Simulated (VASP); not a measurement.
# MgS (P1) in VASP: further runs

The runs below take MgS through single point, with PBEsol+D4.

Everything below comes from runs of VASP 6.6.1. Logs are shortened: lines on timing, memory, paths and dates and some standing lists are left out, and cuts for length are marked.

### Step 1. The cell of the first run

The typed cell holds 4 atoms: a = 4.035 Å, b = 4.035 Å, c = 6.432 Å, α = 90.00°, β = 90.00°, γ = 120.00°.

### Step 2. Single point, PBEsol+D4

Input file INCAR:

```
SYSTEM = MgS
PREC = Accurate
ENCUT = 600
EDIFF = 1E-6
ISMEAR = 0
SIGMA = 0.01
LREAL = .FALSE.
LASPH = .TRUE.
NELM = 120
ALGO = Normal
ISIF = 2
LWAVE = .FALSE.
LCHARG = .FALSE.
GGA = PS
IVDW = 13
NBANDS = 16
GGA_COMPAT = .FALSE.
```

Input file KPOINTS:

```
Automatic mesh
0
G
  4 4 2
  0 0 0
```

Input file POSCAR:

```
MgS
1.0
    4.0346220000      0.0000000000      0.0000000000
   -2.0173110000      3.4940850000      0.0000000000
    0.0000000000      0.0000000000      6.4322940000
Mg S
2 2
Direct
    0.6569245971      0.3269425511      0.4970157700
    0.3448687498      0.6610102725      0.9981371954
    0.3332166288      0.6837181521      0.3753780951
    0.6654238675      0.3254148930      0.8803483756
```

Potentials or basis: VASP PAW PBE potentials, release 64 (Mg, S).

The run is started by

```sh
cat potpaw_PBE.64/Mg/POTCAR potpaw_PBE.64/S/POTCAR > POTCAR
mpirun -np 1 vasp_std > vasp.out
```

OUTCAR:

```text
SYSTEM = MgS
   PREC = Accurate
   ENCUT = 600
   EDIFF = 1E-6
   ISMEAR = 0
   LREAL = .FALSE.
   LASPH = .TRUE.
   NELM = 120
   ISIF = 2
   GGA = PS
   IVDW = 13

 ion  position               nearest neighbor table
   1  0.657  0.327  0.497-   3 2.38   4 2.47   3 2.49   3 2.50
   2  0.345  0.661  0.998-   4 2.41   3 2.43   4 2.44   4 2.49
   3  0.333  0.684  0.375-   1 2.38   2 2.43   1 2.49   1 2.50
   4  0.665  0.325  0.880-   2 2.41   2 2.44   1 2.47   2 2.49

  LATTYP: Found a hexagonal cell.
 ALAT       =     4.0346220000
 C/A-ratio  =     1.5942742591

  Lattice vectors:

 A1 = (   4.0346220000,   0.0000000000,   0.0000000000)
 A2 = (  -2.0173110000,   3.4940850000,   0.0000000000)
 A3 = (   0.0000000000,   0.0000000000,   6.4322940000)

Analysis of symmetry for initial positions (statically):
=====================================================================
 Subroutine PRICEL returns:
 Original cell was already a primitive cell.

 Routine SETGRP: Setting up the symmetry group for a
 hexagonal supercell.

 Subroutine GETGRP returns: Found  1 space group operations
 (whereof  1 operations were pure point group operations)
 out of a pool of 24 trial point group operations.

The static configuration has the point symmetry C_1 .

Analysis of symmetry for dynamics (positions and initial velocities):
=====================================================================
 Subroutine PRICEL returns:
 Original cell was already a primitive cell.

 Routine SETGRP: Setting up the symmetry group for a
 hexagonal supercell.

 Subroutine GETGRP returns: Found  1 space group operations
 (whereof  1 operations were pure point group operations)
 out of a pool of 24 trial point group operations.

The dynamic configuration has the point symmetry C_1 .

 Subroutine INISYM returns: Found  1 space group operations
 (whereof  1 operations are pure point group operations),
 and found     1 'primitive' translations

----------------------------------------------------------------------------------------

                                     Primitive cell

  volume of cell :      90.6781

  direct lattice vectors                    reciprocal lattice vectors
     4.034622000  0.000000000  0.000000000     0.247854694  0.143098980  0.000000000
    -2.017311000  3.494085000  0.000000000     0.000000000  0.286197960  0.000000000
     0.000000000  0.000000000  6.432294000     0.000000000  0.000000000  0.155465531

  length of vectors
     4.034622000  4.034621873  6.432294000     0.286197951  0.286197960  0.155465531

  position of ions in fractional coordinates (direct lattice)
     0.656924597  0.326942551  0.497015770
     0.344868750  0.661010273  0.998137195
     0.333216629  0.683718152  0.375378095
     0.665423868  0.325414893  0.880348376

  ion indices of the primitive-cell ions
   primitive index   ion index
                 1           1
                 2           2
                 3           3
                 4           4

----------------------------------------------------------------------------------------

 KPOINTS: Automatic mesh

Automatic generation of k-mesh.
 Grid dimensions read from file:
 generate k-points for:    4    4    2

 Generating k-lattice:

  Cartesian coordinates                     Fractional coordinates (reciprocal lattice)
     0.061963673  0.035774745  0.000000000     0.250000000  0.000000000  0.000000000
     0.000000000  0.071549490  0.000000000     0.000000000  0.250000000  0.000000000
     0.000000000  0.000000000  0.077732765     0.000000000  0.000000000  0.500000000

  Length of vectors
     0.071549488  0.071549490  0.077732765

  Shift w.r.t. Gamma in fractional coordinates (k-lattice)
     0.000000000  0.000000000  0.000000000

 Subroutine IBZKPT returns following result:
 ===========================================

 Found     20 irreducible k-points:

 Following reciprocal coordinates:
            Coordinates               Weight
  0.000000  0.000000  0.000000      1.000000
  0.250000 -0.000000  0.000000      2.000000
  0.000000  0.250000  0.000000      2.000000
 -0.250000  0.250000  0.000000      2.000000
  0.500000 -0.000000  0.000000      1.000000
  0.000000  0.500000  0.000000      1.000000
[... 12 lines left out ...]
 -0.250000  0.500000  0.500000      2.000000
  0.500000  0.250000  0.500000      2.000000
   k-points           NKPTS =     20   k-points in BZ     NKDIM =     20   number of bands    NBANDS=     16
   number of dos      NEDOS =    301   number of ions     NIONS =      4
   total plane-waves  NPLWV =  55296
   dimension x,y,z NGX =    32 NGY =   32 NGZ =   54
   dimension x,y,z NGXF=    64 NGYF=   64 NGZF=  108
   ions per type =               2   2
   NGX,Y,Z   is equivalent  to a cutoff of  13.19, 13.19, 13.96 a.u.
   NGXF,Y,Z  is equivalent  to a cutoff of  26.37, 26.37, 27.91 a.u.
 SYSTEM =  MgS
   PREC   = accura    normal or accurate (medium, high low for compatibility)
   ISTART =      0    job   : 0-new  1-cont  2-samecut
   ICHARG =      2    charge: 1-file 2-atom 10-const
   ISPIN  =      1    spin polarized calculation?
   LNONCOLLINEAR =      F non collinear calculations
   LSORBIT =      F    spin-orbit coupling
   LASPH  =      T    aspherical Exc in radial PAW
   ENCUT  =  600.0 eV  44.10 Ry    6.64 a.u.   8.06  8.06 12.85*2*pi/ulx,y,z
   NELM   =    120;   NELMIN=  2; NELMDL= -5     # of ELM steps
   EDIFF  = 0.1E-05   stopping-criterion for ELM
   LREAL  =      F    real-space projection
   EDIFFG = 0.1E-04   stopping-criterion for IOM
   NSW    =      0    number of steps for IOM
   IBRION =     -1    ionic relax: 0-MD 1-quasi-New 2-CG
   NFREE  =      0    steps in history (QN), initial steepest desc. (CG)
   ISIF   =      2    stress and relaxation
   ISYM   =      2    0-nonsym 1-usesym 2-fastsym
   POTIM  = 0.5000    time-step for ionic-motion
   TEBEG  =    0.0;   TEEND  =   0.0 temperature during run
   PSTRESS=    0.0 pullay stress
   NELECT =      16.0000    total number of electrons
   NUPDOWN=      -1.0000    fix difference up-down
   EMIN   =  10.00;   EMAX   =-10.00  energy-range for DOS
   EFERMI =   0.00;   METHOD = LEGACY
   ISMEAR =     0;   SIGMA  =   0.01  broadening in eV -4-tet -1-fermi 0-gaus
   EFERMI_NEDOS =   21; number of points for ismear=-14 and -15
   IALGO  =     38    algorithm
   IMIX   =      4    mixing-type and parameters
     AMIX     =   0.40;   BMIX     =  1.00
     AMIX_MAG =   1.60;   BMIX_MAG =  1.00
  volume/ion in A,a.u.               =      22.67       152.98
  Fermi-wavevector in a.u.,A,eV,Ry     =   0.918221  1.735187 11.471488  0.843131
  Thomas-Fermi vector in A             =   2.043279
   LORBIT       =      0    0 simple, 1 ext, 2 COOP (PROOUT), +10 PAW based schemes
   GGA     = PS    functional components
   LHFCALC =     F    Hartree Fock is set to
   AEXX    =    0.0000 exact exchange contribution
   IVDW    =    13    specifies the selected vdW correction
   LEPSILON=     F    determine dielectric tensor
   LRPA    =     F    only Hartree local field effects (RPA)
 non-spin polarized calculation
 Gauss-broadening in eV      SIGMA  =   0.01
  energy-cutoff  :      600.00
  volume of cell :       90.68
 maximum number of plane-waves:      3054
   NGX = 17   NGY = 17   NGZ = 25

 number of electron      15.9999999 magnetization

 Free energy of the ion-electron system (eV)
  ---------------------------------------------------
  ext. energy  EPLUGINS =         0.00000000
  ---------------------------------------------------
  free energy    TOTEN  =       -17.82623739 eV

  energy without entropy =      -17.82623739  energy(sigma->0) =      -17.82623739

 E-fermi :   1.1946     XC(G=0):  -8.5677

 val. band max:        1.1250700690   @ k =   0.0000   0.0000   0.0000
 cond. band min:       4.4034197912   @ k =   0.0000   0.0000   0.0000
 fundamental gap:      3.2783497221
 Fermi energy:         1.1945887397

 k-point     1 :       0.0000    0.0000    0.0000
  band No.  band energies     occupation
      1     -10.2713      2.00000
      2      -9.5243      2.00000
      3      -2.1559      2.00000
      4       0.5011      2.00000
      5       0.6272      2.00000
      6       0.9510      2.00000
[... 8 lines left out ...]
     15       9.7024      0.00000
     16       9.9854      0.00000

 k-point     2 :       0.2500   -0.0000    0.0000
  band No.  band energies     occupation
      1      -9.9894      2.00000
      2      -9.4017      2.00000
      3      -1.6931      2.00000
      4      -0.8150      2.00000
      5      -0.3500      2.00000
      6       0.1531      2.00000
[... 8 lines left out ...]
     15       9.7654      0.00000
     16      10.2164      0.00000

 k-point     3 :       0.0000    0.2500    0.0000
  band No.  band energies     occupation
      1      -9.9830      2.00000
      2      -9.4048      2.00000
      3      -1.6832      2.00000
      4      -0.8510      2.00000
      5      -0.4446      2.00000
      6       0.2262      2.00000
[... 8 lines left out ...]
     15       9.5186      0.00000
     16      10.2116      0.00000

 k-point     4 :      -0.2500    0.2500    0.0000
  band No.  band energies     occupation
      1      -9.9907      2.00000
      2      -9.3976      2.00000
      3      -1.7008      2.00000
      4      -0.8632      2.00000
      5      -0.3644      2.00000
      6       0.1751      2.00000
[... 8 lines left out ...]
     15       9.8726      0.00000
     16      10.1485      0.00000
[... 248 lines left out ...]
 k-point    18 :       0.2500    0.2500    0.5000
  band No.  band energies     occupation
      1      -9.4817      2.00000
      2      -9.4569      2.00000
      3      -1.7676      2.00000
      4      -1.7170      2.00000
      5      -0.5005      2.00000
      6      -0.4325      2.00000
[... 8 lines left out ...]
     15       9.8047      0.00000
     16       9.8954      0.00000

 k-point    19 :      -0.2500    0.5000    0.5000
  band No.  band energies     occupation
      1      -9.4816      2.00000
      2      -9.4548      2.00000
      3      -1.7733      2.00000
      4      -1.7292      2.00000
      5      -0.4755      2.00000
      6      -0.4410      2.00000
[... 8 lines left out ...]
     15       9.8389      0.00000
     16       9.8818      0.00000

 k-point    20 :       0.5000    0.2500    0.5000
  band No.  band energies     occupation
      1      -9.4852      2.00000
      2      -9.4568      2.00000
      3      -1.7144      2.00000
      4      -1.6633      2.00000
      5      -0.5488      2.00000
      6      -0.5041      2.00000
[... 8 lines left out ...]
     15       9.7795      0.00000
     16       9.8058      0.00000

------------------------ aborting loop because EDIFF is reached ----------------------------------------

  DFT-D4 for vdW energy calculation

  Edisp (eV):   -0.52971

  FORCE on cell =-STRESS in cart. coord.  units (eV):
  Direction    XX          YY          ZZ          XY          YZ          ZX
  --------------------------------------------------------------------------------------
  -------------------------------------------------------------------------------------
  Total      -1.22679    -0.14342    -0.55428    -0.15301     0.31400    -0.19299
  in kB     -21.67601    -2.53408    -9.79357    -2.70349     5.54793    -3.40996
  external pressure =      -11.33 kB  Pullay stress =        0.00 kB

 VOLUME and BASIS-vectors are now :
 -----------------------------------------------------------------------------
  energy-cutoff  :      600.00
  volume of cell :       90.68
      direct lattice vectors                 reciprocal lattice vectors
     4.034622000  0.000000000  0.000000000     0.247854694  0.143098980  0.000000000
    -2.017311000  3.494085000  0.000000000     0.000000000  0.286197960  0.000000000
     0.000000000  0.000000000  6.432294000     0.000000000  0.000000000  0.155465531

 POSITION                                       TOTAL-FORCE (eV/Angst)
 -----------------------------------------------------------------------------------
      1.99090      1.14237      3.19695        -0.021706      0.479551      0.033090
      0.05795      2.30963      6.42031        -0.269822     -0.007862     -0.103167
     -0.03487      2.38897      2.41454         0.063036     -0.522257      0.177535
      2.02827      1.13703      5.66266         0.228493      0.050568     -0.107458
 -----------------------------------------------------------------------------------
    total drift:                               -0.000045      0.000044     -0.000165

  FREE ENERGIE OF THE ION-ELECTRON SYSTEM (eV)
  ---------------------------------------------------
  free  energy   TOTEN  =       -18.3559498233 eV

  energy  without entropy=      -18.3559498233  energy(sigma->0) =      -18.35594982
```

Wall time 20 s (1 thread of Intel Xeon (Emerald Rapids), shared host); peak memory 0.24 GiB.

What came out:

- Free energy: -18.3559 eV
- Pressure: -1.1 GPa
- Largest force: 0.555 eV/Å
- Band gap on the k mesh: 3.28 eV
- Dispersion energy per atom: -0.132 eV

Forces in eV/Å, atoms in the order of the input:
```
Mg  -0.022  0.480  0.033
Mg  -0.270 -0.008 -0.103
S    0.063 -0.522  0.178
S    0.228  0.051 -0.107
```

Levels at points of the mesh, in eV from the valence-band top:
| k point | band 5 | band 6 | band 7 | band 8 | band 9 | band 10 | band 11 | band 12 |
| --- | --- | --- | --- | --- | --- | --- | --- | --- |
| (0.00, 0.00, 0.00) | -0.50 | -0.17 | -0.09 | 0.00 | 3.28 | 4.58 | 7.35 | 7.47 |
| (0.50, 0.00, 0.00) | -1.94 | -1.27 | -0.94 | -0.49 | 4.58 | 5.04 | 5.66 | 7.36 |
| (0.00, 0.50, 0.00) | -1.84 | -1.20 | -1.07 | -0.41 | 4.60 | 5.19 | 5.80 | 7.40 |
| (0.50, 0.50, 0.00) | -1.97 | -1.24 | -0.87 | -0.44 | 4.62 | 4.93 | 5.60 | 7.38 |
| (0.00, 0.00, 0.50) | -0.43 | -0.40 | -0.30 | -0.27 | 4.77 | 4.79 | 7.36 | 7.45 |
| (0.50, 0.00, 0.50) | -0.95 | -0.93 | -0.80 | -0.78 | 4.50 | 4.51 | 6.18 | 6.20 |
| (0.00, 0.50, 0.50) | -0.89 | -0.84 | -0.77 | -0.75 | 4.43 | 4.45 | 6.20 | 6.26 |
| (0.50, 0.50, 0.50) | -0.94 | -0.88 | -0.83 | -0.82 | 4.54 | 4.56 | 6.17 | 6.21 |

Caveat: the k points lie up to 0.49 Å⁻¹ apart; the PAW data sets were made with another functional, which shifts forces and pressure a little.

### Step 3. Single point, PBEsol+D4

Input file INCAR:

```
SYSTEM = MgS
PREC     = Accurate       ! precision mode
ENCUT    = 600            ! plane-wave cutoff, eV
EDIFF    = 1E-6           ! SCF threshold, eV
ISMEAR   = 0              ! smearing method
SIGMA    = 0.01           ! smearing width, eV
LREAL    = .False.        ! projectors in reciprocal space
LASPH    = .True.         ! aspherical terms in the spheres
NELM     = 120            ! most SCF steps
ALGO     = Normal         ! electronic algorithm
ISIF     = 2              ! what is computed and relaxed
LWAVE    = .False.        ! write WAVECAR
LCHARG   = .True.         ! write CHGCAR
GGA      = PS             ! functional
IVDW     = 13             ! dispersion correction
LELF     = .True.         ! ELF
LVHAR    = .True.       
NBANDS   = 16             ! bands
GGA_COMPAT= .False.
```

Input file KPOINTS:

```
Automatic mesh
0
Gamma
  4 4 2
  0 0 0
```

Input file POSCAR:

```
MgS
1.0
    4.0346220000      0.0000000000      0.0000000000
   -2.0173110000      3.4940850000      0.0000000000
    0.0000000000      0.0000000000      6.4322940000
Mg S
2 2
Direct
    0.6615839519      0.3288963315      0.4961958391
    0.3393080705      0.6641573079      0.9969331443
    0.3337795445      0.6756165726      0.3773274333
    0.6655442112      0.3296495310      0.8799332337
```

Potentials or basis: VASP PAW PBE potentials, release 64 (Mg, S).

The run is started by

```sh
cat potpaw_PBE.64/Mg/POTCAR potpaw_PBE.64/S/POTCAR > POTCAR
mpirun -np 1 vasp_std > vasp.out
```

Run time: 39 s. Hardware: 1 thread of Intel Xeon 8481C, shared host; peak memory 0.24 GiB.

The run converged. Its results:

```
Free energy                : -18.3779 eV
Pressure                   : -1.2 GPa
Largest force              : 0.302 eV/Å
Band gap on the k mesh     : 3.28 eV
Dispersion energy per atom : -0.132 eV
```

Forces in eV/Å, atoms in the order of the input:
```
Mg  -0.017  0.270  0.043
Mg  -0.153 -0.007 -0.031
S    0.037 -0.291  0.071
S    0.133  0.028 -0.083
```

Stress tensor (GPa, compression positive):
```
-1.72 -0.17 -0.19
-0.17 -0.63  0.29
-0.19  0.29 -1.31
```

Levels at points of the mesh, in eV from the valence-band top:
| k point | band 6 | band 7 | band 8 | band 9 | band 10 | band 11 |
| --- | --- | --- | --- | --- | --- | --- |
| (0.00, 0.00, 0.00) | -0.17 | -0.12 | 0.00 | 3.28 | 4.57 | 7.37 |
| (0.50, 0.00, 0.00) | -1.27 | -0.94 | -0.48 | 4.58 | 5.04 | 5.67 |
| (0.00, 0.50, 0.00) | -1.23 | -1.01 | -0.44 | 4.59 | 5.12 | 5.74 |
| (0.50, 0.50, 0.00) | -1.26 | -0.92 | -0.46 | 4.60 | 5.00 | 5.64 |
| (0.00, 0.00, 0.50) | -0.39 | -0.34 | -0.32 | 4.77 | 4.78 | 7.42 |
| (0.50, 0.00, 0.50) | -0.92 | -0.81 | -0.81 | 4.50 | 4.50 | 6.18 |
| (0.00, 0.50, 0.50) | -0.87 | -0.80 | -0.79 | 4.46 | 4.47 | 6.19 |
| (0.50, 0.50, 0.50) | -0.88 | -0.85 | -0.82 | 4.51 | 4.52 | 6.18 |

Caveat: the k points lie up to 0.49 Å⁻¹ apart; the PAW data sets were made with another functional, which shifts forces and pressure a little.
